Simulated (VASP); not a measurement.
# Sc3Al (Pm-3m) in VASP: further runs

The runs below take Sc3Al through single point, relaxation of cell and atoms, with LDA.

Program: VASP 6.6.1. These are calculated values, not measurements. Logs are shortened: lines on timing, memory, paths and dates and some standing lists are left out, and cuts for length are marked.

### Step 1. The cell of the first run

Symmetry: Pm-3m, No. 221, cubic system. The conventional cell has a = 4.315 Å, b = 4.315 Å, c = 4.315 Å, α = 90.00°, β = 90.00°, γ = 90.00°. Within 4.0 Å of Sc (site symmetry 4/mmm) lie 8 Sc at 3.05 Å and 4 Al at 3.05 Å. Within 4.0 Å of Al (site symmetry m-3m) lie 12 Sc at 3.05 Å.

### Step 2. Single point, LDA

The input, INCAR:

```
SYSTEM = Sc3Al
PREC = Accurate
ENCUT = 520
EDIFF = 1E-7
ISMEAR = 0
SIGMA = 0.1
LREAL = .FALSE.
LASPH = .TRUE.
NELM = 60
ALGO = Normal
ISIF = 2
LWAVE = .FALSE.
LCHARG = .TRUE.
LELF = .TRUE.
LVHAR = .TRUE.
NBANDS = 26
```

The input, KPOINTS:

```
Automatic mesh
0
G
  10 10 10
  0 0 0
```

The input, POSCAR:

```
Sc3Al
1.0
    4.3145686223      0.0000000000      0.0000000000
    0.0000000000      4.3145686223      0.0000000000
    0.0000000000      0.0000000000      4.3145686223
Sc Al
3 1
Direct
    0.5000000000      0.0000000000      0.5000000000
    0.0000000000      0.5000000000      0.5000000000
    0.5000000000      0.5000000000      0.0000000000
    0.0000000000      0.0000000000      0.0000000000
```

Potentials or basis: VASP PAW LDA potentials, release 64 (Sc_sv, Al).

Command:

```
$ cat potpaw_LDA.64/Sc_sv/POTCAR potpaw_LDA.64/Al/POTCAR > POTCAR
$ mpirun -np 1 vasp_std > vasp.out
```

OUTCAR:

```text
SYSTEM = Sc3Al
   PREC = Accurate
   ENCUT = 520
   EDIFF = 1E-7
   ISMEAR = 0
   LREAL = .FALSE.
   LASPH = .TRUE.
   NELM = 60
   ISIF = 2

 ion  position               nearest neighbor table
   1  0.500  0.000  0.500-   2 3.05   3 3.05   4 3.05   3 3.05   4 3.05   2 3.05   3 3.05   3 3.05
                             2 3.05   4 3.05   4 3.05   2 3.05
   2  0.000  0.500  0.500-   1 3.05   3 3.05   4 3.05   3 3.05   4 3.05   1 3.05   4 3.05   4 3.05
                             1 3.05   3 3.05   3 3.05   1 3.05
   3  0.500  0.500  0.000-   1 3.05   2 3.05   4 3.05   1 3.05   2 3.05   1 3.05   4 3.05   1 3.05
                             2 3.05   4 3.05   2 3.05   4 3.05
   4  0.000  0.000  0.000-   1 3.05   2 3.05   3 3.05   1 3.05   2 3.05   2 3.05   3 3.05   2 3.05
                             1 3.05   3 3.05   1 3.05   3 3.05

  LATTYP: Found a simple cubic cell.
 ALAT       =     4.3145686223

  Lattice vectors:

 A1 = (   4.3145686223,   0.0000000000,   0.0000000000)
 A2 = (   0.0000000000,   4.3145686223,   0.0000000000)
 A3 = (   0.0000000000,   0.0000000000,   4.3145686223)

Analysis of symmetry for initial positions (statically):
=====================================================================
 Subroutine PRICEL returns:
 Original cell was already a primitive cell.

 Routine SETGRP: Setting up the symmetry group for a
 simple cubic supercell.

 Subroutine GETGRP returns: Found 48 space group operations
 (whereof 48 operations were pure point group operations)
 out of a pool of 48 trial point group operations.

The static configuration has the point symmetry O_h .

Analysis of symmetry for dynamics (positions and initial velocities):
=====================================================================
 Subroutine PRICEL returns:
 Original cell was already a primitive cell.

 Routine SETGRP: Setting up the symmetry group for a
 simple cubic supercell.

 Subroutine GETGRP returns: Found 48 space group operations
 (whereof 48 operations were pure point group operations)
 out of a pool of 48 trial point group operations.

The dynamic configuration has the point symmetry O_h .

 Subroutine INISYM returns: Found 48 space group operations
 (whereof 48 operations are pure point group operations),
 and found     1 'primitive' translations

----------------------------------------------------------------------------------------

                                     Primitive cell

  volume of cell :      80.3179

  direct lattice vectors                    reciprocal lattice vectors
     4.314568622  0.000000000  0.000000000     0.231772881  0.000000000  0.000000000
     0.000000000  4.314568622  0.000000000     0.000000000  0.231772881  0.000000000
     0.000000000  0.000000000  4.314568622     0.000000000  0.000000000  0.231772881

  length of vectors
     4.314568622  4.314568622  4.314568622     0.231772881  0.231772881  0.231772881

  position of ions in fractional coordinates (direct lattice)
     0.500000000  0.000000000  0.500000000
     0.000000000  0.500000000  0.500000000
     0.500000000  0.500000000  0.000000000
     0.000000000  0.000000000  0.000000000

  ion indices of the primitive-cell ions
   primitive index   ion index
                 1           1
                 2           2
                 3           3
                 4           4

----------------------------------------------------------------------------------------

 KPOINTS: Automatic mesh

Automatic generation of k-mesh.
 Grid dimensions read from file:
 generate k-points for:   10   10   10

 Generating k-lattice:

  Cartesian coordinates                     Fractional coordinates (reciprocal lattice)
     0.023177288  0.000000000  0.000000000     0.100000000  0.000000000  0.000000000
     0.000000000  0.023177288  0.000000000     0.000000000  0.100000000  0.000000000
     0.000000000  0.000000000  0.023177288     0.000000000  0.000000000  0.100000000

  Length of vectors
     0.023177288  0.023177288  0.023177288

  Shift w.r.t. Gamma in fractional coordinates (k-lattice)
     0.000000000  0.000000000  0.000000000

 Subroutine IBZKPT returns following result:
 ===========================================

 Found     56 irreducible k-points:

 Following reciprocal coordinates:
            Coordinates               Weight
  0.000000  0.000000  0.000000      1.000000
  0.100000  0.000000  0.000000      6.000000
  0.200000  0.000000  0.000000      6.000000
  0.300000  0.000000  0.000000      6.000000
  0.400000  0.000000  0.000000      6.000000
  0.500000  0.000000  0.000000      3.000000
[... 16 lines left out ...]
  0.200000  0.100000  0.100000     24.000000
  0.300000  0.100000  0.100000     24.000000
 [... further k-points ...]
   k-points           NKPTS =     56   k-points in BZ     NKDIM =     56   number of bands    NBANDS=     26
   number of dos      NEDOS =    301   number of ions     NIONS =      4
   total plane-waves  NPLWV =  32768
   dimension x,y,z NGX =    32 NGY =   32 NGZ =   32
   dimension x,y,z NGXF=    64 NGYF=   64 NGZF=   64
   ions per type =               3   1
   NGX,Y,Z   is equivalent  to a cutoff of  12.33, 12.33, 12.33 a.u.
   NGXF,Y,Z  is equivalent  to a cutoff of  24.66, 24.66, 24.66 a.u.
 SYSTEM =  Sc3Al
   PREC   = accura    normal or accurate (medium, high low for compatibility)
   ISTART =      0    job   : 0-new  1-cont  2-samecut
   ICHARG =      2    charge: 1-file 2-atom 10-const
   ISPIN  =      1    spin polarized calculation?
   LNONCOLLINEAR =      F non collinear calculations
   LSORBIT =      F    spin-orbit coupling
   LASPH  =      T    aspherical Exc in radial PAW
   ENCUT  =  520.0 eV  38.22 Ry    6.18 a.u.   8.02  8.02  8.02*2*pi/ulx,y,z
   NELM   =     60;   NELMIN=  2; NELMDL= -5     # of ELM steps
   EDIFF  = 0.1E-06   stopping-criterion for ELM
   LREAL  =      F    real-space projection
   EDIFFG = 0.1E-05   stopping-criterion for IOM
   NSW    =      0    number of steps for IOM
   IBRION =     -1    ionic relax: 0-MD 1-quasi-New 2-CG
   NFREE  =      0    steps in history (QN), initial steepest desc. (CG)
   ISIF   =      2    stress and relaxation
   ISYM   =      2    0-nonsym 1-usesym 2-fastsym
   POTIM  = 0.5000    time-step for ionic-motion
   TEBEG  =    0.0;   TEEND  =   0.0 temperature during run
   PSTRESS=    0.0 pullay stress
   NELECT =      36.0000    total number of electrons
   NUPDOWN=      -1.0000    fix difference up-down
   EMIN   =  10.00;   EMAX   =-10.00  energy-range for DOS
   EFERMI =   0.00;   METHOD = LEGACY
   ISMEAR =     0;   SIGMA  =   0.10  broadening in eV -4-tet -1-fermi 0-gaus
   EFERMI_NEDOS =   21; number of points for ismear=-14 and -15
   IALGO  =     38    algorithm
   IMIX   =      4    mixing-type and parameters
     AMIX     =   0.40;   BMIX     =  1.00
     AMIX_MAG =   1.60;   BMIX_MAG =  1.00
  volume/ion in A,a.u.               =      20.08       135.50
  Fermi-wavevector in a.u.,A,eV,Ry     =   1.252867  2.367575 21.356733  1.569676
  Thomas-Fermi vector in A             =   2.386747
   LORBIT       =      0    0 simple, 1 ext, 2 COOP (PROOUT), +10 PAW based schemes
   GGA     = CA    functional components
   LHFCALC =     F    Hartree Fock is set to
   AEXX    =    0.0000 exact exchange contribution
   IVDW    =     0    specifies the selected vdW correction
   LEPSILON=     F    determine dielectric tensor
   LRPA    =     F    only Hartree local field effects (RPA)
 non-spin polarized calculation
 Gauss-broadening in eV      SIGMA  =   0.10
  energy-cutoff  :      520.00
  volume of cell :       80.32
 maximum number of plane-waves:      2208
   NGX = 17   NGY = 17   NGZ = 17

 number of electron      36.0000005 magnetization

 Free energy of the ion-electron system (eV)
  ---------------------------------------------------
  ext. energy  EPLUGINS =         0.00000000
  ---------------------------------------------------
  free energy    TOTEN  =       -25.48476732 eV

  energy without entropy =      -25.45767357  energy(sigma->0) =      -25.47122044

 E-fermi :   4.9996     XC(G=0): -10.6775

 val. band max:        4.9945834028   @ k =   0.4000   0.0000   0.0000
 cond. band min:       5.0070875853   @ k =   0.5000   0.2000   0.2000
 fundamental gap:      0.0125041825
 Fermi energy:         4.9995962927

 k-point     1 :       0.0000    0.0000    0.0000
  band No.  band energies     occupation
      1     -43.6189      2.00000
      2     -43.4740      2.00000
      3     -43.4740      2.00000
      4     -22.8293      2.00000
      5     -22.8293      2.00000
      6     -22.8293      2.00000
[... 18 lines left out ...]
     25       7.5015      0.00000
     26       8.7572      0.00000

 k-point     2 :       0.1000    0.0000    0.0000
  band No.  band energies     occupation
      1     -43.6158      2.00000
      2     -43.4771      2.00000
      3     -43.4739      2.00000
      4     -22.8220      2.00000
      5     -22.8220      2.00000
      6     -22.8184      2.00000
[... 18 lines left out ...]
     25       7.6368      0.00000
     26       8.7060      0.00000

 k-point     3 :       0.2000    0.0000    0.0000
  band No.  band energies     occupation
      1     -43.6067      2.00000
      2     -43.4861      2.00000
      3     -43.4738      2.00000
      4     -22.8015      2.00000
      5     -22.8015      2.00000
      6     -22.7861      2.00000
[... 18 lines left out ...]
     25       7.8751      0.00000
     26       8.3389      0.00000

 k-point     4 :       0.3000    0.0000    0.0000
  band No.  band energies     occupation
      1     -43.5932      2.00000
      2     -43.4995      2.00000
      3     -43.4737      2.00000
      4     -22.7723      2.00000
      5     -22.7723      2.00000
      6     -22.7346      2.00000
[... 18 lines left out ...]
     25       7.8898      0.00000
     26       7.8902      0.00000
[... 496 lines left out ...]
      1     -43.6096      2.00000
      2     -43.4785      2.00000
      3     -43.4785      2.00000
      4     -22.8365      2.00000
      5     -22.7889      2.00000
      6     -22.7889      2.00000
[... 18 lines left out ...]
     25       7.6484      0.00000
     26       8.5865      0.00000

 k-point    23 :       0.2000    0.1000    0.1000
  band No.  band energies     occupation
      1     -43.6010      2.00000
      2     -43.4871      2.00000
      3     -43.4784      2.00000
      4     -22.8328      2.00000
      5     -22.7693      2.00000
      6     -22.7453      2.00000
[... 18 lines left out ...]
     25       7.8320      0.00000
     26       8.3123      0.00000

 k-point    24 :       0.3000    0.1000    0.1000
  band No.  band energies     occupation
      1     -43.5880      2.00000
      2     -43.5000      2.00000
      3     -43.4782      2.00000
      4     -22.8128      2.00000
      5     -22.7405      2.00000
      6     -22.6958      2.00000
[... 18 lines left out ...]
     25       7.7808      0.00000
     26       8.2844      0.00000

 [... further k-points ...]

------------------------ aborting loop because EDIFF is reached ----------------------------------------

  FORCE on cell =-STRESS in cart. coord.  units (eV):
  Direction    XX          YY          ZZ          XY          YZ          ZX
  --------------------------------------------------------------------------------------
  -------------------------------------------------------------------------------------
  Total        0.0606842      0.0606842      0.0606842     -0.0000000     -0.0000000      0.0000000
  in kB        1.2105252      1.2105252      1.2105252     -0.0000000     -0.0000000      0.0000000
  external PRESSURE =       1.2105252 kB  Pullay stress =       0.0000000 kB

 VOLUME and BASIS-vectors are now :
 -----------------------------------------------------------------------------
  energy-cutoff  :      520.00
  volume of cell :       80.32
      direct lattice vectors                 reciprocal lattice vectors
     4.314568622  0.000000000  0.000000000     0.231772881  0.000000000  0.000000000
     0.000000000  4.314568622  0.000000000     0.000000000  0.231772881  0.000000000
     0.000000000  0.000000000  4.314568622     0.000000000  0.000000000  0.231772881

 POSITION                                       TOTAL-FORCE (eV/Angst)
 -----------------------------------------------------------------------------------
      2.15728      0.00000      2.15728         0.000000      0.000000      0.000000
      0.00000      2.15728      2.15728         0.000000      0.000000      0.000000
      2.15728      2.15728      0.00000         0.000000      0.000000      0.000000
      0.00000      0.00000      0.00000         0.000000      0.000000      0.000000
 -----------------------------------------------------------------------------------
    total drift:                                0.000000     -0.000000     -0.000000

  FREE ENERGIE OF THE ION-ELECTRON SYSTEM (eV)
  ---------------------------------------------------
  free  energy   TOTEN  =       -25.4847673188 eV

  energy  without entropy=      -25.4576735704  energy(sigma->0) =      -25.47122044
```

Run time: 68 s. Hardware: 1 thread of Intel Xeon 8481C, shared host; peak memory 0.22 GiB.

Results:

```yaml
Free_energy: -25.4848 eV
Pressure: 0.1 GPa
Band_gap_on_the_k_mesh: zero (bands 18 and 19 overlap by 1.23 eV)
```

### Step 3. Relaxation of cell and atoms, LDA

This run uses another cell than the first one, of 21.71 Å³/atom.

The input, INCAR:

```
PREC     = Accurate       # precision mode
ENCUT    = 600            # plane-wave cutoff, eV
EDIFF    = 1E-7           # SCF threshold, eV
ISMEAR   = 0              # smearing method
SIGMA    = 0.1            # smearing width, eV
LREAL    = F              # projectors in reciprocal space
LASPH    = T              # aspherical terms in the spheres
NELM     = 100            # most SCF steps
ALGO     = Fast           # electronic algorithm
ISIF     = 3              # what is computed and relaxed
LWAVE    = F              # write WAVECAR
LCHARG   = F              # write CHGCAR
GGA      = CA             # functional
IBRION   = 2              # ionic algorithm
NSW      = 70             # ionic steps
EDIFFG   = -0.005         # ionic threshold
```

The input, KPOINTS:

```
Automatic mesh
0
Gamma
  10 10 10
```

The input, POSCAR:

```
Sc3Al
1.0
    4.4282647947      0.0000000000      0.0000000000
    0.0000000000      4.4282647947      0.0000000000
    0.0000000000      0.0000000000      4.4282647947
Sc Al
3 1
Direct
    0.5000000000      0.0000000000      0.5000000000
    0.0000000000      0.5000000000      0.5000000000
    0.5000000000      0.5000000000      0.0000000000
    0.0000000000      0.0000000000      0.0000000000
```

Potentials or basis: VASP PAW LDA potentials, release 64 (Sc_sv, Al).

Command:

```
$ cat potpaw_LDA.64/Sc_sv/POTCAR potpaw_LDA.64/Al/POTCAR > POTCAR
$ mpirun -np 1 vasp_std > vasp.out
```

Wall time 5.8 min (1 thread of Intel Xeon 8481C, shared host); peak memory 0.26 GiB.

Results (log left out):

* Free energy: -25.4854 eV
* Relaxed volume: 20.12 Å³/atom
* Relaxed cell: a = 4.317 Å, b = 4.317 Å, c = 4.317 Å, α = 90.00°, β = 90.00°, γ = 90.00°
* Space group after relaxing (to 0.1 Å): Pm-3m (No. 221)
* Energy gained by relaxing: 25.2 meV/atom
* Ionic steps: 3
* Pressure after relaxing: 0.0 GPa
* Band gap on the k mesh: zero (bands 18 and 19 overlap by 1.24 eV)

The path:
| step | energy change (eV) | largest force (eV/Å) | pressure (GPa) | volume (Å³) |
| --- | --- | --- | --- | --- |
| 1 | 0.0000 | 0.0000 | -4.79 | 86.84 |
| 2 | -0.0936 | 0.0000 | 1.48 | 78.94 |
| 3 | -0.1007 | 0.0000 | 0.01 | 80.48 |

Final structure:
```yaml
crystal:
  lattice:
    - [4.31749, 0.00000, 0.00000]
    - [0.00000, 4.31749, 0.00000]
    - [0.00000, 0.00000, 4.31749]
  atoms:
    - { symbol: Sc, position: [0.50000, 0.00000, 0.50000] }
    - { symbol: Sc, position: [0.00000, 0.50000, 0.50000] }
    - { symbol: Sc, position: [0.50000, 0.50000, 0.00000] }
    - { symbol: Al, position: [0.00000, 0.00000, 0.00000] }
```

Levels at points of the mesh, in eV from the Fermi level:
| k point | band 15 | band 16 | band 17 | band 18 | band 19 | band 20 | band 21 | band 22 |
| --- | --- | --- | --- | --- | --- | --- | --- | --- |
| (0.00, 0.00, 0.00) | -1.11 | -1.11 | -0.51 | -0.51 | -0.51 | 0.85 | 0.85 | 0.85 |
| (0.50, 0.00, 0.00) | -1.41 | -0.82 | -0.82 | 0.04 | 0.18 | 0.97 | 0.97 | 1.64 |
| (0.50, 0.50, 0.00) | -2.78 | -1.34 | -1.01 | 0.24 | 0.46 | 0.46 | 1.18 | 1.19 |
| (0.50, 0.50, 0.50) | -1.52 | -1.52 | -0.99 | -0.99 | -0.99 | 0.77 | 1.46 | 1.46 |
